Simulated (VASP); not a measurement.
# In3GaAs4 (Amm2) in VASP: notebook

Runs on In3GaAs4. Level: r2SCAN. Tasks: single point.

Everything below comes from runs of VASP 6.6.1. Logs are shortened: lines on timing, memory, paths and dates and some standing lists are left out, and cuts for length are marked.

### Step 1. The cell of the first run

The structure is orthorhombic, space group Amm2 (No. 38). Conventional cell: a = 4.244 Å, b = 8.489 Å, c = 12.008 Å, α = 90.00°, β = 90.00°, γ = 90.00°. Ga (site symmetry mm2) has 4 As at 2.49 to 2.54 Å within 3.3 Å. In (site symmetry m) has 4 As at 2.61 to 2.66 Å within 3.4 Å. Within 3.4 Å of In (site symmetry mm2) lie 4 As at 2.60 to 2.63 Å. As (site symmetry mm2) has 2 Ga at 2.54 Å and 2 In at 2.66 Å within 3.3 Å. As (site symmetry m) has 1 Ga at 2.49 Å and 3 In at 2.63 to 2.64 Å within 3.3 Å. As (site symmetry mm2) has 4 In at 2.60 to 2.61 Å within 3.4 Å.

### Step 2. Single point, r2SCAN

POSCAR reads:

```
In3GaAs4
1.0
    4.2435272716      0.0000000000      0.0000000000
    0.0000000000      4.2443310196      6.0041094131
    0.0000000000     -4.2443310196      6.0041094131
Ga In As
1 3 4
Direct
    0.0000000000     -0.0002221109     -0.0002221109
    0.5000000000      0.0008182856      0.4993692728
    0.5000000000      0.4993692728      0.0008182856
    0.0000000000      0.4993331884      0.4993331884
    0.5000000000      0.1154789325      0.1154789325
    0.0000000000      0.1197623392      0.6405098190
    0.0000000000      0.6405098190      0.1197623392
    0.5000000000      0.6249502734      0.6249502734
```

INCAR.step1 reads:

```
ALGO = Normal
EDIFF = 1E-4
ENCUT = 520
GGA = PE
ISMEAR = -1
LASPH = T
LCHARG = F
LREAL = F
LWAVE = T
NBANDS = 46
NELM = 100
PREC = Accurate
SIGMA = 0.02
```

INCAR.step2 reads:

```
ALGO = Normal
EDIFF = 1E-7
ENCUT = 520
ISIF = 2
ISMEAR = -1
ISTART = 1
LASPH = T
LCHARG = T
LELF = T
LMIXTAU = T
LREAL = F
LVHAR = T
LWAVE = F
METAGGA = R2SCAN
NBANDS = 46
NELM = 100
PREC = Accurate
SIGMA = 0.02
```

KPOINTS reads:

```
k-points
0
Gamma
  6 4 4
```

Potentials or basis: VASP PAW PBE potentials, release 64 (Ga_d, In_d, As).

On the command line:

```sh
$ cat potpaw_PBE.64/Ga_d/POTCAR potpaw_PBE.64/In_d/POTCAR potpaw_PBE.64/As/POTCAR > POTCAR
$ cp INCAR.step1 INCAR
$ mpirun -np 1 vasp_std > vasp.out
$ cp INCAR.step2 INCAR
$ mpirun -np 1 vasp_std > vasp.out
```

OUTCAR:

```text
EDIFF = 1E-7
   ENCUT = 520
   ISIF = 2
   ISMEAR = -1
   ISTART = 1
   LASPH = T
   LREAL = F
   METAGGA = R2SCAN
   NELM = 100
   PREC = Accurate

 ion  position               nearest neighbor table
   1  0.000  1.000  1.000-   6 2.49   7 2.49   5 2.54   5 2.54
   2  0.500  0.001  0.499-   8 2.61   6 2.64   6 2.64   5 2.66
   3  0.500  0.499  0.001-   8 2.61   7 2.64   7 2.64   5 2.66
   4  0.000  0.499  0.499-   8 2.60   8 2.60   6 2.63   7 2.63
   5  0.500  0.115  0.115-   1 2.54   1 2.54   3 2.66   2 2.66
   6  0.000  0.120  0.641-   1 2.49   4 2.63   2 2.64   2 2.64
   7  0.000  0.641  0.120-   1 2.49   4 2.63   3 2.64   3 2.64
   8  0.500  0.625  0.625-   4 2.60   4 2.60   2 2.61   3 2.61

  LATTYP: Found a base centered orthorhombic cell.
 ALAT       =     8.4886620392
 B/A-ratio  =     1.4146185548
 C/A-ratio  =     0.4999053151

  Lattice vectors:

 A1 = (   0.0000000000,   4.2443310196,  -6.0041094131)
 A2 = (   0.0000000000,   4.2443310196,   6.0041094131)
 A3 = (   4.2435272716,   0.0000000000,   0.0000000000)

Analysis of symmetry for initial positions (statically):
=====================================================================
 Subroutine PRICEL returns:
 Original cell was already a primitive cell.

 Routine SETGRP: Setting up the symmetry group for a
 base centered orthorhombic supercell.

 Subroutine GETGRP returns: Found  4 space group operations
 (whereof  4 operations were pure point group operations)
 out of a pool of  8 trial point group operations.

The static configuration has the point symmetry C_2v.

Analysis of symmetry for dynamics (positions and initial velocities):
=====================================================================
 Subroutine PRICEL returns:
 Original cell was already a primitive cell.

 Routine SETGRP: Setting up the symmetry group for a
 base centered orthorhombic supercell.

 Subroutine GETGRP returns: Found  4 space group operations
 (whereof  4 operations were pure point group operations)
 out of a pool of  8 trial point group operations.

The dynamic configuration has the point symmetry C_2v.

 Subroutine INISYM returns: Found  4 space group operations
 (whereof  4 operations are pure point group operations),
 and found     1 'primitive' translations

----------------------------------------------------------------------------------------

                                     Primitive cell

  volume of cell :     216.2792

  direct lattice vectors                    reciprocal lattice vectors
     4.243527272  0.000000000  0.000000000     0.235653016  0.000000000  0.000000000
     0.000000000  4.244331020  6.004109413     0.000000000  0.117804195  0.083276297
     0.000000000 -4.244331020  6.004109413     0.000000000 -0.117804195  0.083276297

  length of vectors
     4.243527272  7.352800531  7.352800531     0.235653016  0.144266317  0.144266317

  position of ions in fractional coordinates (direct lattice)
     0.000000000  0.999777889  0.999777889
     0.500000000  0.000818286  0.499369273
     0.500000000  0.499369273  0.000818286
     0.000000000  0.499333188  0.499333188
     0.500000000  0.115478932  0.115478932
     0.000000000  0.119762339  0.640509819
     0.000000000  0.640509819  0.119762339
     0.500000000  0.624950273  0.624950273

  ion indices of the primitive-cell ions
   primitive index   ion index
                 1           1
                 2           2
                 3           3
                 4           4
                 5           5
                 6           6
                 7           7
                 8           8

----------------------------------------------------------------------------------------

 KPOINTS: k-points

Automatic generation of k-mesh.
 Grid dimensions read from file:
 generate k-points for:    6    4    4

 Generating k-lattice:

  Cartesian coordinates                     Fractional coordinates (reciprocal lattice)
     0.039275503  0.000000000  0.000000000     0.166666667  0.000000000  0.000000000
     0.000000000  0.029451049  0.020819074     0.000000000  0.250000000 -0.000000000
     0.000000000 -0.029451049  0.020819074     0.000000000 -0.000000000  0.250000000

  Length of vectors
     0.039275503  0.036066579  0.036066579

  Shift w.r.t. Gamma in fractional coordinates (k-lattice)
     0.000000000  0.000000000  0.000000000

 Subroutine IBZKPT returns following result:
 ===========================================

 Found     28 irreducible k-points:

 Following reciprocal coordinates:
            Coordinates               Weight
  0.000000  0.000000  0.000000      1.000000
  0.166667  0.000000  0.000000      2.000000
  0.333333  0.000000  0.000000      2.000000
  0.500000  0.000000  0.000000      1.000000
  0.000000  0.250000  0.000000      4.000000
  0.166667  0.250000  0.000000      8.000000
[... 16 lines left out ...]
  0.333333 -0.250000  0.250000      4.000000
  0.500000 -0.250000  0.250000      2.000000
 [... further k-points ...]
   k-points           NKPTS =     28   k-points in BZ     NKDIM =     28   number of bands    NBANDS=     46
   number of dos      NEDOS =    301   number of ions     NIONS =      8
   total plane-waves  NPLWV = 100352
   dimension x,y,z NGX =    32 NGY =   56 NGZ =   56
   dimension x,y,z NGXF=    64 NGYF=  112 NGZF=  112
   ions per type =               1   3   4
   NGX,Y,Z   is equivalent  to a cutoff of  12.54, 12.66, 12.66 a.u.
   NGXF,Y,Z  is equivalent  to a cutoff of  25.07, 25.32, 25.32 a.u.
 SYSTEM =  unknown system
   PREC   = accura    normal or accurate (medium, high low for compatibility)
   ISTART =      1    job   : 0-new  1-cont  2-samecut
   ICHARG =      0    charge: 1-file 2-atom 10-const
   ISPIN  =      1    spin polarized calculation?
   LNONCOLLINEAR =      F non collinear calculations
   LSORBIT =      F    spin-orbit coupling
   LASPH  =      T    aspherical Exc in radial PAW
   ENCUT  =  520.0 eV  38.22 Ry    6.18 a.u.   7.89 13.67 13.67*2*pi/ulx,y,z
   NELM   =    100;   NELMIN=  2; NELMDL=  0     # of ELM steps
   EDIFF  = 0.1E-06   stopping-criterion for ELM
   LREAL  =      F    real-space projection
   EDIFFG = 0.1E-05   stopping-criterion for IOM
   NSW    =      0    number of steps for IOM
   IBRION =     -1    ionic relax: 0-MD 1-quasi-New 2-CG
   NFREE  =      0    steps in history (QN), initial steepest desc. (CG)
   ISIF   =      2    stress and relaxation
   ISYM   =      2    0-nonsym 1-usesym 2-fastsym
   POTIM  = 0.5000    time-step for ionic-motion
   TEBEG  =    0.0;   TEEND  =   0.0 temperature during run
   PSTRESS=    0.0 pullay stress
   NELECT =      72.0000    total number of electrons
   NUPDOWN=      -1.0000    fix difference up-down
   EMIN   =  10.00;   EMAX   =-10.00  energy-range for DOS
   EFERMI =   0.00;   METHOD = LEGACY
   ISMEAR =    -1;   SIGMA  =   0.02  broadening in eV -4-tet -1-fermi 0-gaus
   EFERMI_NEDOS =   21; number of points for ismear=-14 and -15
   IALGO  =     38    algorithm
   IMIX   =      4    mixing-type and parameters
     AMIX     =   0.40;   BMIX     =  1.00
     AMIX_MAG =   1.60;   BMIX_MAG =  1.00
  volume/ion in A,a.u.               =      27.03       182.44
  Fermi-wavevector in a.u.,A,eV,Ry     =   1.134612  2.144106 17.515385  1.287344
  Thomas-Fermi vector in A             =   2.271316
   LORBIT       =      0    0 simple, 1 ext, 2 COOP (PROOUT), +10 PAW based schemes
   METAGGA = R2SCAN    functional components
   LHFCALC =     F    Hartree Fock is set to
   AEXX    =    0.0000 exact exchange contribution
   IVDW    =     0    specifies the selected vdW correction
   LEPSILON=     F    determine dielectric tensor
   LRPA    =     F    only Hartree local field effects (RPA)
 non-spin polarized calculation
  energy-cutoff  :      520.00
  volume of cell :      216.28
 maximum number of plane-waves:      5878
 NGX is ok and might be reduce to    32
   NGX = 15   NGY = 27   NGZ = 27

 number of electron      72.0000005 magnetization

 Free energy of the ion-electron system (eV)
  ---------------------------------------------------
  ext. energy  EPLUGINS =         0.00000000
  ---------------------------------------------------
  free energy    TOTEN  =      -141.04882034 eV

  energy without entropy =     -141.04827877  energy(sigma->0) =     -141.04854955

 E-fermi :   3.9754     XC(G=0):  -9.6775

 val. band max:        3.9512073634   @ k =   0.0000   0.0000   0.0000
 cond. band min:       3.9956713381   @ k =   0.0000   0.0000   0.0000
 fundamental gap:      0.0444639747
 Fermi energy:         3.9754290148

 k-point     1 :       0.0000    0.0000    0.0000
  band No.  band energies     occupation
      1     -11.3947      2.00000
      2     -11.3856      2.00000
      3     -11.3435      2.00000
      4     -11.3046      2.00000
      5     -11.2887      2.00000
      6     -11.0683      2.00000
[... 38 lines left out ...]
     45       8.8390      0.00000
     46       8.9500      0.00000

 k-point     2 :       0.1667    0.0000    0.0000
  band No.  band energies     occupation
      1     -11.3914      2.00000
      2     -11.3855      2.00000
      3     -11.3485      2.00000
      4     -11.3034      2.00000
      5     -11.2902      2.00000
      6     -11.0636      2.00000
[... 38 lines left out ...]
     45       8.5093      0.00000
     46       8.8284      0.00000

 k-point     3 :       0.3333    0.0000    0.0000
  band No.  band energies     occupation
      1     -11.3880      2.00000
      2     -11.3855      2.00000
      3     -11.3552      2.00000
      4     -11.3007      2.00000
      5     -11.2931      2.00000
      6     -11.0589      2.00000
[... 38 lines left out ...]
     45       9.3247      0.00000
     46       9.5626      0.00000

 k-point     4 :       0.5000    0.0000    0.0000
  band No.  band energies     occupation
      1     -11.3886      2.00000
      2     -11.3855      2.00000
      3     -11.3564      2.00000
      4     -11.2992      2.00000
      5     -11.2946      2.00000
      6     -11.0590      2.00000
[... 920 lines left out ...]
     45       9.3662      0.00000
     46       9.4990      0.00000

 k-point    23 :       0.3333   -0.2500    0.2500
  band No.  band energies     occupation
      1     -11.3885      2.00000
      2     -11.3860      2.00000
      3     -11.3542      2.00000
      4     -11.3006      2.00000
      5     -11.2933      2.00000
      6     -11.0542      2.00000
[... 38 lines left out ...]
     45       9.6435      0.00000
     46       9.7715      0.00000

 k-point    24 :       0.5000   -0.2500    0.2500
  band No.  band energies     occupation
      1     -11.3899      2.00000
      2     -11.3866      2.00000
      3     -11.3552      2.00000
      4     -11.2993      2.00000
      5     -11.2949      2.00000
      6     -11.0615      2.00000
[... 38 lines left out ...]
     45       9.9857      0.00000
     46      10.0451      0.00000

 [... further k-points ...]

------------------------ aborting loop because EDIFF is reached ----------------------------------------

  FORCE on cell =-STRESS in cart. coord.  units (eV):
  Direction    XX          YY          ZZ          XY          YZ          ZX
  --------------------------------------------------------------------------------------
  -------------------------------------------------------------------------------------
  Total       -0.0030411      0.0222159      0.0231069      0.0000000      0.0000000      0.0000000
  in kB       -0.0225284      0.1645735      0.1711740      0.0000000      0.0000000      0.0000000
  external PRESSURE =       0.1044064 kB  Pullay stress =       0.0000000 kB

 VOLUME and BASIS-vectors are now :
 -----------------------------------------------------------------------------
  energy-cutoff  :      520.00
  volume of cell :      216.28
      direct lattice vectors                 reciprocal lattice vectors
     4.243527272  0.000000000  0.000000000     0.235653016  0.000000000  0.000000000
     0.000000000  4.244331020  6.004109413     0.000000000  0.117804195  0.083276297
     0.000000000 -4.244331020  6.004109413     0.000000000 -0.117804195  0.083276297

 POSITION                                       TOTAL-FORCE (eV/Angst)
 -----------------------------------------------------------------------------------
      0.00000      0.00000     12.00555         0.000000     -0.000000      0.001350
      2.12176     -2.11602      3.00318         0.000000     -0.001008     -0.001227
      2.12176      2.11602      3.00318         0.000000      0.001008     -0.001227
      0.00000      0.00000      5.99610         0.000000     -0.000000      0.000768
      2.12176      0.00000      1.38670         0.000000     -0.000000      0.003879
      0.00000     -2.21022      4.56476         0.000000      0.003965     -0.001457
      0.00000      2.21022      4.56476         0.000000     -0.003965     -0.001457
      2.12176      0.00000      7.50454         0.000000     -0.000000     -0.000628
 -----------------------------------------------------------------------------------
    total drift:                                0.000000     -0.000000     -0.000339

  FREE ENERGIE OF THE ION-ELECTRON SYSTEM (eV)
  ---------------------------------------------------
  free  energy   TOTEN  =      -141.0488203417 eV

  energy  without entropy=     -141.0482787681  energy(sigma->0) =     -141.04854955
```

Wall time 14 min (1 thread of Intel Xeon 6975P-C, shared host); peak memory 0.51 GiB.

What came out:

- Free energy: -141.0488 eV
- Pressure: 0.0 GPa
- Largest force: 0.004 eV/Å
- Band gap on the k mesh: 0.04 eV, direct

Forces on the atoms (eV/Å):
```
Ga   0.000  0.000  0.001
In   0.000 -0.001 -0.001
In   0.000  0.001 -0.001
In   0.000  0.000  0.001
As   0.000  0.000  0.004
As   0.000  0.004 -0.001
As   0.000 -0.004 -0.001
As   0.000  0.000 -0.001
```

Caveat: the PAW data sets were made with another functional, which shifts forces and pressure a little; spin-orbit coupling is left out, which moves the levels of the heavy elements.

### Step 3. Single point, r2SCAN

POSCAR is that of step 2.

INCAR.step1 reads:

```
SYSTEM = In3GaAs4
ALGO = Normal ; EDIFF = 1E-4
ENCUT = 520 ; GGA = PE
ISMEAR = -1 ; LASPH = .True.
LCHARG = .False. ; LREAL = .False.
LWAVE = .True. ; NBANDS = 46
NELM = 60 ; PREC = Accurate
SIGMA = 0.02
```

INCAR.step2 reads:

```
SYSTEM = In3GaAs4
ALGO = Normal ; EDIFF = 1E-7
ENCUT = 520 ; ISIF = 2
ISMEAR = -1 ; ISTART = 1
LASPH = .True. ; LCHARG = .True.
LELF = .True. ; LMIXTAU = .True.
LREAL = .False. ; LVHAR = .True.
LWAVE = .False. ; METAGGA = R2SCAN
NBANDS = 46 ; NELM = 60
PREC = Accurate ; SIGMA = 0.02
```

KPOINTS reads:

```
k-points
0
Gamma
  6 4 4
  0 0 0
```

Potentials or basis: VASP PAW PBE potentials, release 64 (Ga_d, In_d, As).

On the command line:

```sh
$ cat potpaw_PBE.64/Ga_d/POTCAR potpaw_PBE.64/In_d/POTCAR potpaw_PBE.64/As/POTCAR > POTCAR
$ cp INCAR.step1 INCAR
$ mpirun -np 1 vasp_std > vasp.out
$ cp INCAR.step2 INCAR
$ mpirun -np 1 vasp_std > vasp.out
```

Wall time 14 min (1 thread of Intel Xeon 6975P-C, shared host); peak memory 0.51 GiB.

Results (log left out):

| Item | Value |
| --- | --- |
| Free energy | -141.0488 eV |
| Pressure | 0.0 GPa |
| Largest force | 0.004 eV/Å |
| Band gap on the k mesh | 0.04 eV, direct |

Forces in eV/Å, atoms in the order of the input:
```
Ga   0.000  0.000  0.001
In   0.000 -0.001 -0.001
In   0.000  0.001 -0.001
In   0.000  0.000  0.001
As   0.000  0.000  0.004
As   0.000  0.004 -0.001
As   0.000 -0.004 -0.001
As   0.000  0.000 -0.001
```

Levels at points of the mesh, in eV from the valence-band top:
| k point | band 32 | band 33 | band 34 | band 35 | band 36 | band 37 | band 38 | band 39 | band 40 | band 41 |
| --- | --- | --- | --- | --- | --- | --- | --- | --- | --- | --- |
| (0.00, 0.00, 0.00) | -1.06 | -0.90 | -0.07 | -0.05 | 0.00 | 0.04 | 1.17 | 1.34 | 1.82 | 2.22 |
| (0.50, 0.00, 0.00) | -2.99 | -2.88 | -2.85 | -1.27 | -0.97 | 2.59 | 3.14 | 4.45 | 4.51 | 4.55 |
| (0.00, 0.50, 0.00) | -1.71 | -0.78 | -0.69 | -0.49 | -0.49 | 1.12 | 1.85 | 2.36 | 2.74 | 4.44 |
| (0.50, 0.50, 0.00) | -2.75 | -2.06 | -1.85 | -1.72 | -1.70 | 2.28 | 2.28 | 2.73 | 2.76 | 4.38 |
| (0.00, 0.50, 0.50) | -1.66 | -1.35 | -1.34 | -1.12 | -0.97 | 2.06 | 2.39 | 2.87 | 3.14 | 3.15 |
| (0.50, 0.50, 0.50) | -2.34 | -1.21 | -1.03 | -1.03 | -0.91 | 1.03 | 1.27 | 1.82 | 1.83 | 2.12 |

Caveat: the PAW data sets were made with another functional, which shifts forces and pressure a little; spin-orbit coupling is left out, which moves the levels of the heavy elements.
